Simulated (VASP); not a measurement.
Crystal: ScS4.

```
Sc S
1.0
    -3.05284    3.05284    3.05284
     3.05284   -3.05284    3.05284
     3.05284    3.05284   -3.05284
Sc S
1 4
Direct
  0.00000 0.00000 0.00000
  0.00000 0.00000 0.50000
  0.50000 0.00000 0.00000
  0.00000 0.50000 0.00000
  0.50000 0.50000 0.50000
```

The cell was generated, and may not be a known phase.

```yaml
Program: VASP 6.6.1
Task: relaxation of cell and atoms
Functional: PBE
Potentials_or_basis: VASP PAW PBE potentials, release 64 (Sc_sv, S)
Cutoff: 500 eV
k_mesh: 4 × 4 × 4
Occupations: gaussian, width 0.2 eV
Spin: no spin polarisation
```

At the start: pressure -4.9 GPa; volume 22.76 Å³/atom.

Question: Where does the relaxation end?

Answer: Over 3 steps the energy falls by 31.5 meV/atom and the volume is 20.86 Å³/atom (-8.4 %); space group Im-3m (No. 229, to 0.1 Å) before and after.

The path:
```csv
step,energy change (eV),largest force (eV/Å),pressure (GPa),volume (Å³)
1,0.0000,0.0000,-4.93,113.81
2,-0.1521,0.0000,1.12,102.67
3,-0.1577,0.0000,0.01,104.29
```

Final structure:
```
CELL_PARAMETERS angstrom
-2.96521 2.96521 2.96521
2.96521 -2.96521 2.96521
2.96521 2.96521 -2.96521
ATOMIC_POSITIONS crystal
Sc 0.00000 0.00000 0.00000
S 0.00000 0.00000 0.50000
S 0.50000 0.00000 0.00000
S 0.00000 0.50000 0.00000
S 0.50000 0.50000 0.50000
```

Caveat: the k points lie up to 0.37 Å⁻¹ apart in the final cell, too coarse for converged energies and pressures of a metal; an odd number of electrons without spin polarisation forces a metal; a magnetic or distorted state may lie lower.

Run time: the PBE cell relaxation behind this (5 atoms in its input) took 74 s (wall time) on one MPI rank of Intel Xeon 8481C. The command was `mpirun -np 1 vasp_std > vasp.out`. The host was shared, so the time is rough.
